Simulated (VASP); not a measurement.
# CdTe2 (R-3m) in VASP: a series of runs

Aim: see how the results for CdTe2 move with the level of theory and the settings. Levels: PBE, PBE+D3(BJ). Tasks: single point.

Program: VASP 6.6.1. These are calculated values, not measurements. Logs are shortened: lines on timing, memory, paths and dates and some standing lists are left out, and cuts for length are marked.

## (1) The cell of the first run

The structure is trigonal, space group R-3m (No. 166). Conventional cell: a = 4.139 Å, b = 4.139 Å, c = 18.752 Å, α = 90.00°, β = 90.00°, γ = 120.00°. Within 3.8 Å of Cd (site symmetry -3m) lie 6 Te at 2.86 Å. Within 4.2 Å of Te (site symmetry 3m) lie 3 Cd at 2.86 Å and 12 Te at 3.93 to 4.14 Å.

## (2) Single point, PBE

INCAR reads:

```
SYSTEM = CdTe2
ALGO = Normal ; EDIFF = 1E-6
ENCUT = 500 ; GGA = PE
GGA_COMPAT = .FALSE. ; ISIF = 2
ISMEAR = 0 ; LASPH = .TRUE.
LCHARG = .TRUE. ; LELF = .TRUE.
LREAL = .FALSE. ; LVHAR = .TRUE.
LWAVE = .FALSE. ; NBANDS = 19
NELM = 120 ; PREC = Accurate
SIGMA = 0.1
```

KPOINTS reads:

```
k-points
0
G
  6 6 6
  0 0 0
```

POSCAR reads:

```
CdTe2
1.0
    2.0695680226      1.1948656550      6.2506248505
   -2.0695680226      1.1948656550      6.2506248505
    0.0000000000     -2.3897313099      6.2506248505
Cd Te
1 2
Direct
    0.0000000000      0.0000000000      0.0000000000
    0.7500000000      0.7500000000      0.7500000000
    0.2500000000      0.2500000000      0.2500000000
```

Potentials or basis: VASP PAW PBE potentials, release 64 (Cd, Te).

Command:

```
cat potpaw_PBE.64/Cd/POTCAR potpaw_PBE.64/Te/POTCAR > POTCAR
mpirun -np 1 vasp_std > vasp.out
```

OUTCAR:

```text
SYSTEM = CdTe2
   EDIFF = 1E-6
   ENCUT = 500
   GGA = PE
   ISIF = 2
   ISMEAR = 0
   LASPH = .TRUE.
   LREAL = .FALSE.
   NELM = 120
   PREC = Accurate

 ion  position               nearest neighbor table
   1  0.000  0.000  0.000-   2 2.86   2 2.86   3 2.86   3 2.86   2 2.86   3 2.86
   2  0.750  0.750  0.750-   1 2.86   1 2.86   1 2.86
   3  0.250  0.250  0.250-   1 2.86   1 2.86   1 2.86

  LATTYP: Found a trigonal (rhomboedric) cell.
 ALAT       =     6.6918701986
 COS(alpha) =     0.8087090652

  Lattice vectors:

 A1 = (   2.0695680226,   1.1948656550,   6.2506248505)
 A2 = (  -2.0695680226,   1.1948656550,   6.2506248505)
 A3 = (   0.0000000000,  -2.3897313099,   6.2506248505)

Analysis of symmetry for initial positions (statically):
=====================================================================
 Subroutine PRICEL returns:
 Original cell was already a primitive cell.

 Routine SETGRP: Setting up the symmetry group for a
 trigonal (rhombohedral) supercell.

 Subroutine GETGRP returns: Found 12 space group operations
 (whereof 12 operations were pure point group operations)
 out of a pool of 12 trial point group operations.

The static configuration has the point symmetry D_3d.

Analysis of symmetry for dynamics (positions and initial velocities):
=====================================================================
 Subroutine PRICEL returns:
 Original cell was already a primitive cell.

 Routine SETGRP: Setting up the symmetry group for a
 trigonal (rhombohedral) supercell.

 Subroutine GETGRP returns: Found 12 space group operations
 (whereof 12 operations were pure point group operations)
 out of a pool of 12 trial point group operations.

The dynamic configuration has the point symmetry D_3d.

 Subroutine INISYM returns: Found 12 space group operations
 (whereof 12 operations are pure point group operations),
 and found     1 'primitive' translations

----------------------------------------------------------------------------------------

                                     Primitive cell

  volume of cell :      92.7414

  direct lattice vectors                    reciprocal lattice vectors
     2.069568023  1.194865655  6.250624851     0.241596311  0.139485695  0.053328002
    -2.069568023  1.194865655  6.250624851    -0.241596311  0.139485695  0.053328002
     0.000000000 -2.389731310  6.250624851     0.000000000 -0.278971391  0.053328002

  length of vectors
     6.691870199  6.691870199  6.691870199     0.284022732  0.284022732  0.284022732

  position of ions in fractional coordinates (direct lattice)
     0.000000000  0.000000000  0.000000000
     0.750000000  0.750000000  0.750000000
     0.250000000  0.250000000  0.250000000

  ion indices of the primitive-cell ions
   primitive index   ion index
                 1           1
                 2           2
                 3           3

----------------------------------------------------------------------------------------

 KPOINTS: k-points

Automatic generation of k-mesh.
 Grid dimensions read from file:
 generate k-points for:    6    6    6

 Generating k-lattice:

  Cartesian coordinates                     Fractional coordinates (reciprocal lattice)
     0.040266052  0.023247616  0.008888000     0.166666667  0.000000000 -0.000000000
    -0.040266052  0.023247616  0.008888000     0.000000000  0.166666667 -0.000000000
     0.000000000 -0.046495232  0.008888000     0.000000000  0.000000000  0.166666667

  Length of vectors
     0.047337122  0.047337122  0.047337122

  Shift w.r.t. Gamma in fractional coordinates (k-lattice)
     0.000000000  0.000000000  0.000000000

 Subroutine IBZKPT returns following result:
 ===========================================

 Found     32 irreducible k-points:

 Following reciprocal coordinates:
            Coordinates               Weight
  0.000000  0.000000  0.000000      1.000000
  0.166667  0.000000  0.000000      6.000000
  0.333333 -0.000000 -0.000000      6.000000
  0.500000  0.000000 -0.000000      3.000000
  0.166667  0.166667  0.000000      6.000000
  0.333333  0.166667  0.000000     12.000000
[... 16 lines left out ...]
  0.500000  0.500000  0.166667      6.000000
 -0.333333  0.500000  0.166667     12.000000
 [... further k-points ...]
   k-points           NKPTS =     32   k-points in BZ     NKDIM =     32   number of bands    NBANDS=     19
   number of dos      NEDOS =    301   number of ions     NIONS =      3
   total plane-waves  NPLWV = 125000
   dimension x,y,z NGX =    50 NGY =   50 NGZ =   50
   dimension x,y,z NGXF=   100 NGYF=  100 NGZF=  100
   ions per type =               1   2
   NGX,Y,Z   is equivalent  to a cutoff of  12.42, 12.42, 12.42 a.u.
   NGXF,Y,Z  is equivalent  to a cutoff of  24.84, 24.84, 24.84 a.u.
 SYSTEM =  CdTe2
   PREC   = accura    normal or accurate (medium, high low for compatibility)
   ISTART =      0    job   : 0-new  1-cont  2-samecut
   ICHARG =      2    charge: 1-file 2-atom 10-const
   ISPIN  =      1    spin polarized calculation?
   LNONCOLLINEAR =      F non collinear calculations
   LSORBIT =      F    spin-orbit coupling
   LASPH  =      T    aspherical Exc in radial PAW
   ENCUT  =  500.0 eV  36.75 Ry    6.06 a.u.  12.20 12.20 12.20*2*pi/ulx,y,z
   NELM   =    120;   NELMIN=  2; NELMDL= -5     # of ELM steps
   EDIFF  = 0.1E-05   stopping-criterion for ELM
   LREAL  =      F    real-space projection
   EDIFFG = 0.1E-04   stopping-criterion for IOM
   NSW    =      0    number of steps for IOM
   IBRION =     -1    ionic relax: 0-MD 1-quasi-New 2-CG
   NFREE  =      0    steps in history (QN), initial steepest desc. (CG)
   ISIF   =      2    stress and relaxation
   ISYM   =      2    0-nonsym 1-usesym 2-fastsym
   POTIM  = 0.5000    time-step for ionic-motion
   TEBEG  =    0.0;   TEEND  =   0.0 temperature during run
   PSTRESS=    0.0 pullay stress
   NELECT =      24.0000    total number of electrons
   NUPDOWN=      -1.0000    fix difference up-down
   EMIN   =  10.00;   EMAX   =-10.00  energy-range for DOS
   EFERMI =   0.00;   METHOD = LEGACY
   ISMEAR =     0;   SIGMA  =   0.10  broadening in eV -4-tet -1-fermi 0-gaus
   EFERMI_NEDOS =   21; number of points for ismear=-14 and -15
   IALGO  =     38    algorithm
   IMIX   =      4    mixing-type and parameters
     AMIX     =   0.40;   BMIX     =  1.00
     AMIX_MAG =   1.60;   BMIX_MAG =  1.00
  volume/ion in A,a.u.               =      30.91       208.62
  Fermi-wavevector in a.u.,A,eV,Ry     =   1.043248  1.971452 14.808114  1.088366
  Thomas-Fermi vector in A             =   2.177949
   LORBIT       =      0    0 simple, 1 ext, 2 COOP (PROOUT), +10 PAW based schemes
   GGA     = PE    functional components
   LHFCALC =     F    Hartree Fock is set to
   AEXX    =    0.0000 exact exchange contribution
   IVDW    =     0    specifies the selected vdW correction
   LEPSILON=     F    determine dielectric tensor
   LRPA    =     F    only Hartree local field effects (RPA)
 non-spin polarized calculation
 Gauss-broadening in eV      SIGMA  =   0.10
  energy-cutoff  :      500.00
  volume of cell :       92.74
 maximum number of plane-waves:      2380
 NGX is ok and might be reduce to    50

 number of electron      24.0000003 magnetization

 Free energy of the ion-electron system (eV)
  ---------------------------------------------------
  ext. energy  EPLUGINS =         0.00000000
  ---------------------------------------------------
  free energy    TOTEN  =        -6.71208895 eV

  energy without entropy =       -6.70047055  energy(sigma->0) =       -6.70627975

 E-fermi :   4.2419     XC(G=0):  -9.3329

 val. band max:        4.2062201786   @ k =   0.5000   0.1667   0.1667
 cond. band min:       4.2595792085   @ k =   0.0000   0.0000   0.0000
 fundamental gap:      0.0533590299
 Fermi energy:         4.2418855027

 k-point     1 :       0.0000    0.0000    0.0000
  band No.  band energies     occupation
      1      -7.8628      2.00000
      2      -6.1699      2.00000
      3      -4.5495      2.00000
      4      -4.5495      2.00000
      5      -4.3580      2.00000
      6      -4.2424      2.00000
[... 11 lines left out ...]
     18      11.9087      0.00000
     19      11.9087      0.00000

 k-point     2 :       0.1667    0.0000    0.0000
  band No.  band energies     occupation
      1      -7.6304      2.00000
      2      -6.2881      2.00000
      3      -4.5208      2.00000
      4      -4.3768      2.00000
      5      -4.3091      2.00000
      6      -4.2383      2.00000
[... 11 lines left out ...]
     18      11.2596      0.00000
     19      12.3900      0.00000

 k-point     3 :       0.3333   -0.0000   -0.0000
  band No.  band energies     occupation
      1      -7.0851      2.00000
      2      -6.4269      2.00000
      3      -4.4847      2.00000
      4      -4.3593      2.00000
      5      -4.2336      2.00000
      6      -4.2039      2.00000
[... 11 lines left out ...]
     18      11.9102      0.00000
     19      12.5366      0.00000

 k-point     4 :       0.5000    0.0000   -0.0000
  band No.  band energies     occupation
      1      -6.8216      2.00000
      2      -6.3671      2.00000
      3      -4.4784      2.00000
      4      -4.3842      2.00000
      5      -4.2034      2.00000
      6      -4.1721      2.00000
[... 407 lines left out ...]
     18      11.4748      0.00000
     19      12.7685      0.00000

 k-point    23 :       0.5000    0.5000    0.1667
  band No.  band energies     occupation
      1      -6.8494      2.00000
      2      -6.6768      2.00000
      3      -4.4809      2.00000
      4      -4.3564      2.00000
      5      -4.2200      2.00000
      6      -4.2039      2.00000
[... 11 lines left out ...]
     18      10.8649      0.00000
     19      12.8020      0.00000

 k-point    24 :      -0.3333    0.5000    0.1667
  band No.  band energies     occupation
      1      -6.6692      2.00000
      2      -6.5572      2.00000
      3      -4.3665      2.00000
      4      -4.3368      2.00000
      5      -4.2066      2.00000
      6      -4.1800      2.00000
[... 11 lines left out ...]
     18      11.6233      0.00000
     19      12.7974      0.00000

 [... further k-points ...]

------------------------ aborting loop because EDIFF is reached ----------------------------------------

  FORCE on cell =-STRESS in cart. coord.  units (eV):
  Direction    XX          YY          ZZ          XY          YZ          ZX
  --------------------------------------------------------------------------------------
  -------------------------------------------------------------------------------------
  Total        2.2059767      2.2059767      1.3552625     -0.0000000      0.0000000      0.0000000
  in kB       38.1099200     38.1099200     23.4131868     -0.0000000      0.0000000      0.0000000
  external PRESSURE =      33.2110089 kB  Pullay stress =       0.0000000 kB

 VOLUME and BASIS-vectors are now :
 -----------------------------------------------------------------------------
  energy-cutoff  :      500.00
  volume of cell :       92.74
      direct lattice vectors                 reciprocal lattice vectors
     2.069568023  1.194865655  6.250624851     0.241596311  0.139485695  0.053328002
    -2.069568023  1.194865655  6.250624851    -0.241596311  0.139485695  0.053328002
     0.000000000 -2.389731310  6.250624851     0.000000000 -0.278971391  0.053328002

 POSITION                                       TOTAL-FORCE (eV/Angst)
 -----------------------------------------------------------------------------------
      0.00000      0.00000      0.00000         0.000000     -0.000000      0.000000
      0.00000      0.00000     14.06391         0.000000      0.000000      1.189470
      0.00000      0.00000      4.68797         0.000000     -0.000000     -1.189470
 -----------------------------------------------------------------------------------
    total drift:                               -0.000000     -0.000000     -0.000000

  FREE ENERGIE OF THE ION-ELECTRON SYSTEM (eV)
  ---------------------------------------------------
  free  energy   TOTEN  =        -6.7120889505 eV

  energy  without entropy=       -6.7004705536  energy(sigma->0) =       -6.70627975
```

Run time: 3.1 min. Hardware: 1 thread of Intel Xeon 8481C, shared host; peak memory 0.36 GiB.

What came out:

```yaml
Free_energy: -6.7121 eV
Pressure: 3.3 GPa
Largest_force: 1.189 eV/Å
Band_gap_on_the_k_mesh: zero (bands 12 and 13 overlap by 0.89 eV)
```

Forces in eV/Å, atoms in the order of the input:
```
Cd   0.000  0.000  0.000
Te   0.000  0.000  1.189
Te   0.000  0.000 -1.189
```

Levels at points of the mesh, in eV from the Fermi level:
```
           k point  band 10  band 11  band 12  band 13  band 14  band 15
(0.00, 0.00, 0.00)     0.02     0.12     0.12     0.77     3.11     3.58
(0.50, 0.00, 0.00)    -2.11    -1.66    -1.18    -0.27     2.72     4.23
(0.50, 0.50, 0.00)    -2.03    -1.26     0.47     0.58     1.64     4.38
(0.50, 0.50, 0.50)    -0.31    -0.31     0.42     0.42     4.09     4.20
```

Caveat: the cell stands under pressure; spin-orbit coupling is left out, which moves the levels of the heavy elements; forces of over 1 eV/Å act on the atoms, so gaps and moduli don't describe the material at rest.

## (3) Single point, PBE+D3(BJ)

This run uses another cell than the first one, of 30.04 Å³/atom.

INCAR reads:

```
SYSTEM = CdTe2
PREC = Accurate
ENCUT = 500
EDIFF = 1E-6
ISMEAR = 0
SIGMA = 0.1
LREAL = .False.
LASPH = .True.
NELM = 120
ALGO = Normal
ISIF = 2
LWAVE = .False.
LCHARG = .False.
GGA = PE
IVDW = 12
NBANDS = 19
GGA_COMPAT = .False.
```

KPOINTS reads:

```
Automatic mesh
0
Gamma
  12 12 12
  0 0 0
```

POSCAR reads:

```
CdTe2
1.0
    2.1015113221      1.2133081275      5.8909357697
   -2.1015113221      1.2133081275      5.8909357697
    0.0000000000     -2.4266162551      5.8909357696
Cd Te
1 2
Direct
    0.0000000000      0.0000000000      0.0000000000
    0.7649386009      0.7649386009      0.7649386009
    0.2350613991      0.2350613991      0.2350613991
```

Potentials or basis: VASP PAW PBE potentials, release 64 (Cd, Te).

Command:

```
cat potpaw_PBE.64/Cd/POTCAR potpaw_PBE.64/Te/POTCAR > POTCAR
mpirun -np 1 vasp_std > vasp.out
```

OUTCAR:

```text
SYSTEM = CdTe2
   PREC = Accurate
   ENCUT = 500
   EDIFF = 1E-6
   ISMEAR = 0
   LREAL = .False.
   LASPH = .True.
   NELM = 120
   ISIF = 2
   GGA = PE
   IVDW = 12
 IVDW          = 12

 ion  position               nearest neighbor table
   1  0.000  0.000  0.000-   2 2.98   3 2.98   2 2.98   2 2.98   3 2.98   3 2.98
   2  0.765  0.765  0.765-   1 2.98   1 2.98   1 2.98   3 3.43   3 3.43   3 3.43
   3  0.235  0.235  0.235-   1 2.98   1 2.98   1 2.98   2 3.43   2 3.43   2 3.43

  LATTYP: Found a trigonal (rhomboedric) cell.
 ALAT       =     6.3711530112
 COS(alpha) =     0.7824007504

  Lattice vectors:

 A1 = (   2.1015113221,   1.2133081275,   5.8909357697)
 A2 = (  -2.1015113221,   1.2133081275,   5.8909357697)
 A3 = (   0.0000000000,  -2.4266162551,   5.8909357696)

Analysis of symmetry for initial positions (statically):
=====================================================================
 Subroutine PRICEL returns:
 Original cell was already a primitive cell.

 Routine SETGRP: Setting up the symmetry group for a
 trigonal (rhombohedral) supercell.

 Subroutine GETGRP returns: Found 12 space group operations
 (whereof 12 operations were pure point group operations)
 out of a pool of 12 trial point group operations.

[... 167 lines left out ...]
 cond. band min:       4.6674619389   @ k =  -0.4167  -0.4167   0.3333
 fundamental gap:      0.0191302242
 Fermi energy:         4.6528729049

 k-point     1 :       0.0000    0.0000    0.0000
  band No.  band energies     occupation
      1      -7.5721      2.00000
      2      -5.4012      2.00000
      3      -3.8650      2.00000
      4      -3.8650      2.00000
      5      -3.7826      2.00000
      6      -3.6621      2.00000
[... 505 lines left out ...]
      6      -3.5959      2.00000
[... 11 lines left out ...]
     18      12.0858      0.00000
     19      13.4911      0.00000

 [... further k-points ...]

------------------------ aborting loop because EDIFF is reached ----------------------------------------

 Edisp (eV)   -1.28155

 E8    (eV) :    -0.5838

  FORCE on cell =-STRESS in cart. coord.  units (eV):
  Direction    XX          YY          ZZ          XY          YZ          ZX
  --------------------------------------------------------------------------------------
  -------------------------------------------------------------------------------------
  Total      -1.27443    -1.27443    -1.21879     0.00000    -0.00000    -0.00000
  in kB     -22.65629   -22.65629   -21.66705     0.00000    -0.00000    -0.00000
  external pressure =      -22.33 kB  Pullay stress =        0.00 kB

 VOLUME and BASIS-vectors are now :
 -----------------------------------------------------------------------------
  energy-cutoff  :      500.00
  volume of cell :       90.12
      direct lattice vectors                 reciprocal lattice vectors
     2.101511322  1.213308127  5.890935770     0.237924010  0.137365491  0.056584106
    -2.101511322  1.213308127  5.890935770    -0.237924010  0.137365491  0.056584106
     0.000000000 -2.426616255  5.890935770     0.000000000 -0.274730982  0.056584106

 POSITION                                       TOTAL-FORCE (eV/Angst)
 -----------------------------------------------------------------------------------
      0.00000      0.00000      0.00000        -0.000000     -0.000000      0.000000
      0.00000     -0.00000     13.51861         0.000000     -0.000000      0.019166
      0.00000     -0.00000      4.15419         0.000000      0.000000     -0.019166
 -----------------------------------------------------------------------------------
    total drift:                               -0.000000      0.000000     -0.000000

  FREE ENERGIE OF THE ION-ELECTRON SYSTEM (eV)
  ---------------------------------------------------
  free  energy   TOTEN  =        -8.3530078946 eV

  energy  without entropy=       -8.3439147555  energy(sigma->0) =       -8.34846133
```

Wall time 12 min (1 thread of Intel Xeon 8481C, shared host); peak memory 0.55 GiB.

Results:

- Free energy: -8.3530 eV
- Pressure: -2.2 GPa
- Largest force: 0.019 eV/Å
- Band gap on the k mesh: zero (bands 12 and 13 overlap by 1.67 eV)
- Dispersion energy per atom: -0.427 eV

Forces on the atoms (eV/Å):
```
Cd   0.000  0.000  0.000
Te   0.000  0.000  0.019
Te   0.000  0.000 -0.019
```

Stress tensor (GPa, compression positive):
```
-2.27  0.00  0.00
 0.00 -2.27  0.00
 0.00  0.00 -2.17
```

Levels at points of the mesh, in eV from the Fermi level:
| k point | band 10 | band 11 | band 12 | band 13 | band 14 | band 15 |
| --- | --- | --- | --- | --- | --- | --- |
| (0.00, 0.00, 0.00) | -0.53 | 0.19 | 0.19 | 0.65 | 2.56 | 3.79 |
| (0.50, 0.00, 0.00) | -1.97 | -1.88 | -1.30 | -1.02 | 2.87 | 3.57 |
| (0.50, 0.50, 0.00) | -2.29 | -0.73 | 0.64 | 0.73 | 0.97 | 4.12 |
| (0.50, 0.50, 0.50) | -0.85 | -0.85 | 0.43 | 0.43 | 4.26 | 4.59 |

Caveat: three body term missing; spin-orbit coupling is left out, which moves the levels of the heavy elements.

The gap in the log of VASP goes by the Fermi energy; the results here count the filled bands.